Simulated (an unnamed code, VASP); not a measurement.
## BN in VASP and in the unnamed code

POSCAR

```
BN
1.0
    0.0000000000      1.7923102062      1.7923102062
    1.7923102062      0.0000000000      1.7923102062
    1.7923102062      1.7923102062      0.0000000000
B N
1 1
Direct
    0.0000000000      0.0000000000      0.0000000000
    0.2500000000      0.2500000000      0.2500000000
```

Contents of INCAR.step1:

```
SYSTEM = BN
ALGO     = Normal         ! electronic algorithm
EDIFF    = 1E-5           ! SCF threshold, eV
ENCUT    = 1460           ! plane-wave cutoff, eV
GGA      = PE             ! functional
GGA_COMPAT= .FALSE.      
ISMEAR   = 0              ! smearing method
LASPH    = .TRUE.         ! aspherical terms in the spheres
LCHARG   = .FALSE.        ! write CHGCAR
LREAL    = .FALSE.        ! projectors in reciprocal space
LWAVE    = .TRUE.         ! write WAVECAR
NBANDS   = 11             ! bands
NELM     = 120            ! most SCF steps
PREC     = Accurate       ! precision mode
SIGMA    = 0.01           ! smearing width, eV
```

INCAR.step2

```
SYSTEM = BN
ALGO     = Normal         ! electronic algorithm
EDIFF    = 1E-6           ! SCF threshold, eV
ENCUT    = 1460           ! plane-wave cutoff, eV
GGA_COMPAT= .FALSE.      
ISIF     = 2              ! what is computed and relaxed
ISMEAR   = 0              ! smearing method
ISTART   = 1            
LASPH    = .TRUE.         ! aspherical terms in the spheres
LCHARG   = .FALSE.        ! write CHGCAR
LMIXTAU  = .TRUE.       
LREAL    = .FALSE.        ! projectors in reciprocal space
LWAVE    = .FALSE.        ! write WAVECAR
METAGGA  = R2SCAN         ! meta-GGA
NBANDS   = 11             ! bands
NELM     = 120            ! most SCF steps
PREC     = Accurate       ! precision mode
SIGMA    = 0.01           ! smearing width, eV
```

The input KPOINTS:

```
k-points
0
G
  10 10 10
  0 0 0
```

Input for the unnamed code:

```yaml
crystal:
  lattice:
    - [0.0, 1.7923102062227503, 1.7923102062227503]
    - [1.7923102062227503, 0.0, 1.7923102062227503]
    - [1.7923102062227503, 1.7923102062227503, 0.0]
  atoms:
    - { symbol: B, position: [0.0, 0.0, 0.0] }
    - { symbol: "N", position: [0.25, 0.25, 0.25] }
basis:
  ecutwfc: 600.0
kpoints:
  mp_grid:
    grid: [10, 10, 10]
hamiltonian:
  xc: r2scan
scf:
  occupations:
    method: fixed
output:
  stress: true
```

Alike in both runs: task single point; functional r2SCAN; k mesh 10 × 10 × 10; no spin polarisation.

|  | VASP | unnamed code |
| --- | --- | --- |
| version | VASP 6.6.1 | unnamed code |
| potentials or method | VASP PAW PBE potentials, release 64 (B_h, N_h), cutoff 1460 eV | plane waves, PAW |
| occupations | gaussian, width 0.01 eV | fixed |
| valence electrons in the cell | 8 | 8 |

|  | VASP | unnamed code | unnamed code less VASP |
| --- | --- | --- | --- |
| pressure (GPa) | 8.0 | 8.5 | +0.46 |

VASP's potentials were made for PBE, not for r2SCAN.
